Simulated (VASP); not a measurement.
# La (Im-3m) in VASP: further runs, part 2 of 2

VASP 6.6.1.

## Step 3: Single point, BLYP

File INCAR:

```
  PREC = Accurate
  ENCUT = 500
  EDIFF = 1E-6
  ISMEAR = -1
  SIGMA = 0.1
  LREAL = False
  LASPH = True
  NELM = 200
  ALGO = Normal
  ISIF = 2
  LWAVE = False
  LCHARG = False
  GGA = B5
  ALDAX = 1.0
  AGGAX = 1.0
  AGGAC = 1.0
  ALDAC = 0.0
  NBANDS = 12
  GGA_COMPAT = False
  LMAXMIX = 6
```

File KPOINTS:

```
Automatic mesh
0
Gamma
  8 8 8
```

File POSCAR:

```
La
1.0
   -2.1238310000      2.1238310000      2.1238310000
    2.1238310000     -2.1238310000      2.1238310000
    2.1238310000      2.1238310000     -2.1238310000
La
1
Direct
    0.0000000000      0.0000000000      0.0000000000
```

Potentials or basis: VASP PAW PBE potentials, release 64 (La).

On the command line:

```
$ cat potpaw_PBE.64/La/POTCAR > POTCAR
$ mpirun -np 1 vasp_std > vasp.out
```

OUTCAR:

```text
PREC = Accurate
   ENCUT = 500
   EDIFF = 1E-6
   ISMEAR = -1
   LREAL = False
   LASPH = True
   NELM = 200
   ISIF = 2
   GGA = B5

 ion  position               nearest neighbor table
   1  0.000  0.000  0.000-

  LATTYP: Found a body centered cubic cell.
 ALAT       =     4.2476620000

  Lattice vectors:

 A1 = (  -2.1238310000,   2.1238310000,   2.1238310000)
 A2 = (   2.1238310000,  -2.1238310000,   2.1238310000)
 A3 = (   2.1238310000,   2.1238310000,  -2.1238310000)

Analysis of symmetry for initial positions (statically):
=====================================================================
 Subroutine PRICEL returns:
 Original cell was already a primitive cell.

 Routine SETGRP: Setting up the symmetry group for a
 body centered cubic supercell.

 Subroutine GETGRP returns: Found 48 space group operations
 (whereof 48 operations were pure point group operations)
 out of a pool of 48 trial point group operations.

The static configuration has the point symmetry O_h .

Analysis of symmetry for dynamics (positions and initial velocities):
=====================================================================
 Subroutine PRICEL returns:
 Original cell was already a primitive cell.

 Routine SETGRP: Setting up the symmetry group for a
 body centered cubic supercell.

 Subroutine GETGRP returns: Found 48 space group operations
 (whereof 48 operations were pure point group operations)
 out of a pool of 48 trial point group operations.

The dynamic configuration has the point symmetry O_h .

 Subroutine INISYM returns: Found 48 space group operations
 (whereof 48 operations are pure point group operations),
 and found     1 'primitive' translations

----------------------------------------------------------------------------------------

                                     Primitive cell

  volume of cell :      38.3195

  direct lattice vectors                    reciprocal lattice vectors
    -2.123831000  2.123831000  2.123831000     0.000000000  0.235423628  0.235423628
     2.123831000 -2.123831000  2.123831000     0.235423628  0.000000000  0.235423628
     2.123831000  2.123831000 -2.123831000     0.235423628  0.235423628  0.000000000

  length of vectors
     3.678583199  3.678583199  3.678583199     0.332939288  0.332939288  0.332939288

  position of ions in fractional coordinates (direct lattice)
     0.000000000  0.000000000  0.000000000

  ion indices of the primitive-cell ions
   primitive index   ion index
                 1           1

----------------------------------------------------------------------------------------

 KPOINTS: Automatic mesh

Automatic generation of k-mesh.
 Grid dimensions read from file:
 generate k-points for:    8    8    8

 Generating k-lattice:

  Cartesian coordinates                     Fractional coordinates (reciprocal lattice)
     0.000000000  0.029427954  0.029427954     0.125000000  0.000000000  0.000000000
     0.029427954  0.000000000  0.029427954     0.000000000  0.125000000  0.000000000
     0.029427954  0.029427954  0.000000000     0.000000000  0.000000000  0.125000000

  Length of vectors
     0.041617411  0.041617411  0.041617411

  Shift w.r.t. Gamma in fractional coordinates (k-lattice)
     0.000000000  0.000000000  0.000000000

 Subroutine IBZKPT returns following result:
 ===========================================

 Found     29 irreducible k-points:

 Following reciprocal coordinates:
            Coordinates               Weight
  0.000000  0.000000  0.000000      1.000000
  0.125000  0.000000  0.000000     12.000000
  0.250000  0.000000  0.000000     12.000000
  0.375000  0.000000  0.000000     12.000000
  0.500000  0.000000  0.000000      6.000000
  0.125000  0.125000  0.000000     24.000000
[... 16 lines left out ...]
 -0.250000  0.250000  0.250000      6.000000
 -0.375000  0.375000  0.250000     24.000000
 [... further k-points ...]
   k-points           NKPTS =     29   k-points in BZ     NKDIM =     29   number of bands    NBANDS=     12
   number of dos      NEDOS =    301   number of ions     NIONS =      1
   total plane-waves  NPLWV =  21952
   dimension x,y,z NGX =    28 NGY =   28 NGZ =   28
   dimension x,y,z NGXF=    56 NGYF=   56 NGZF=   56
   ions per type =               1
   NGX,Y,Z   is equivalent  to a cutoff of  12.65, 12.65, 12.65 a.u.
   NGXF,Y,Z  is equivalent  to a cutoff of  25.31, 25.31, 25.31 a.u.
 SYSTEM =  unknown system
   PREC   = accura    normal or accurate (medium, high low for compatibility)
   ISTART =      0    job   : 0-new  1-cont  2-samecut
   ICHARG =      2    charge: 1-file 2-atom 10-const
   ISPIN  =      1    spin polarized calculation?
   LNONCOLLINEAR =      F non collinear calculations
   LSORBIT =      F    spin-orbit coupling
   LASPH  =      T    aspherical Exc in radial PAW
   ENCUT  =  500.0 eV  36.75 Ry    6.06 a.u.   6.71  6.71  6.71*2*pi/ulx,y,z
   NELM   =    200;   NELMIN=  2; NELMDL= -5     # of ELM steps
   EDIFF  = 0.1E-05   stopping-criterion for ELM
   LREAL  =      F    real-space projection
   EDIFFG = 0.1E-04   stopping-criterion for IOM
   NSW    =      0    number of steps for IOM
   IBRION =     -1    ionic relax: 0-MD 1-quasi-New 2-CG
   NFREE  =      0    steps in history (QN), initial steepest desc. (CG)
   ISIF   =      2    stress and relaxation
   ISYM   =      2    0-nonsym 1-usesym 2-fastsym
   POTIM  = 0.5000    time-step for ionic-motion
   TEBEG  =    0.0;   TEEND  =   0.0 temperature during run
   PSTRESS=    0.0 pullay stress
   NELECT =      11.0000    total number of electrons
   NUPDOWN=      -1.0000    fix difference up-down
   EMIN   =  10.00;   EMAX   =-10.00  energy-range for DOS
   EFERMI =   0.00;   METHOD = LEGACY
   ISMEAR =    -1;   SIGMA  =   0.10  broadening in eV -4-tet -1-fermi 0-gaus
   EFERMI_NEDOS =   21; number of points for ismear=-14 and -15
   IALGO  =     38    algorithm
   IMIX   =      4    mixing-type and parameters
     AMIX     =   0.40;   BMIX     =  1.00
     AMIX_MAG =   1.60;   BMIX_MAG =  1.00
  volume/ion in A,a.u.               =      38.32       258.59
  Fermi-wavevector in a.u.,A,eV,Ry     =   1.079939  2.040788 15.868034  1.166268
  Thomas-Fermi vector in A             =   2.215917
   LORBIT       =      0    0 simple, 1 ext, 2 COOP (PROOUT), +10 PAW based schemes
   GGA     = B5    functional components
   LHFCALC =     F    Hartree Fock is set to
   AEXX    =    0.0000 exact exchange contribution
   IVDW    =     0    specifies the selected vdW correction
   LEPSILON=     F    determine dielectric tensor
   LRPA    =     F    only Hartree local field effects (RPA)
 non-spin polarized calculation
  energy-cutoff  :      500.00
  volume of cell :       38.32
 maximum number of plane-waves:       983
   NGX = 13   NGY = 13   NGZ = 13

 number of electron      10.9999999 magnetization

 Free energy of the ion-electron system (eV)
  ---------------------------------------------------
  ext. energy  EPLUGINS =         0.00000000
  ---------------------------------------------------
  free energy    TOTEN  =        -3.87701067 eV

  energy without entropy =       -3.79328706  energy(sigma->0) =       -3.83514887

 E-fermi :   8.0957     XC(G=0):  -8.8816

 val. band max:        8.0935775296   @ k =  -0.3750   0.5000   0.1250
 cond. band min:       8.1806667218   @ k =   0.1250   0.1250   0.1250
 fundamental gap:      0.0870891922
 Fermi energy:         8.0956784754

 k-point     1 :       0.0000    0.0000    0.0000
  band No.  band energies     occupation
      1     -24.8713      2.00000
      2      -7.9189      2.00000
      3      -7.9189      2.00000
      4      -7.9189      2.00000
      5       4.9837      2.00000
      6       9.3844      0.00001
      7       9.3844      0.00001
      8       9.3844      0.00001
      9       9.4983      0.00000
     10       9.4983      0.00000
     11       9.4983      0.00000
     12      10.0447      0.00000
[... 331 lines left out ...]
 k-point    24 :      -0.3750    0.3750    0.2500
  band No.  band energies     occupation
      1     -24.6468      2.00000
      2      -8.8507      2.00000
      3      -8.4879      2.00000
      4      -8.3819      2.00000
      5       7.2339      1.99964
      6       7.7139      1.95697
      7       9.1511      0.00005
      8       9.2129      0.00003
      9       9.5732      0.00000
     10       9.6700      0.00000
     11       9.9844      0.00000
     12       9.9981      0.00000

 [... further k-points ...]

------------------------ aborting loop because EDIFF is reached ----------------------------------------

  FORCE on cell =-STRESS in cart. coord.  units (eV):
  Direction    XX          YY          ZZ          XY          YZ          ZX
  --------------------------------------------------------------------------------------
  -------------------------------------------------------------------------------------
  Total        0.3469682      0.3469682      0.3469682      0.0000000      0.0000000     -0.0000000
  in kB       14.5070911     14.5070911     14.5070911      0.0000000      0.0000000     -0.0000000
  external PRESSURE =      14.5070911 kB  Pullay stress =       0.0000000 kB

 VOLUME and BASIS-vectors are now :
 -----------------------------------------------------------------------------
  energy-cutoff  :      500.00
  volume of cell :       38.32
      direct lattice vectors                 reciprocal lattice vectors
    -2.123831000  2.123831000  2.123831000     0.000000000  0.235423628  0.235423628
     2.123831000 -2.123831000  2.123831000     0.235423628  0.000000000  0.235423628
     2.123831000  2.123831000 -2.123831000     0.235423628  0.235423628  0.000000000

 POSITION                                       TOTAL-FORCE (eV/Angst)
 -----------------------------------------------------------------------------------
      0.00000      0.00000      0.00000        -0.000000     -0.000000     -0.000000
 -----------------------------------------------------------------------------------
    total drift:                                0.000000     -0.000000      0.000000

  FREE ENERGIE OF THE ION-ELECTRON SYSTEM (eV)
  ---------------------------------------------------
  free  energy   TOTEN  =        -3.8770106732 eV

  energy  without entropy=       -3.7932870571  energy(sigma->0) =       -3.83514887
```

Wall time 30 s (1 thread of Intel Xeon 8481C, shared host); peak memory 0.17 GiB.

What came out:

```yaml
Free_energy: -3.8770 eV
Pressure: 1.5 GPa
Band_gap_on_the_k_mesh: zero (an odd number of electrons rules out a gap without spin polarisation)
```

Caveat: the PAW data sets were made with another functional, which shifts forces and pressure a little; spin-orbit coupling is left out, which moves the levels of the heavy elements.

The gap in the log of VASP goes by the Fermi energy; the results here count the filled bands.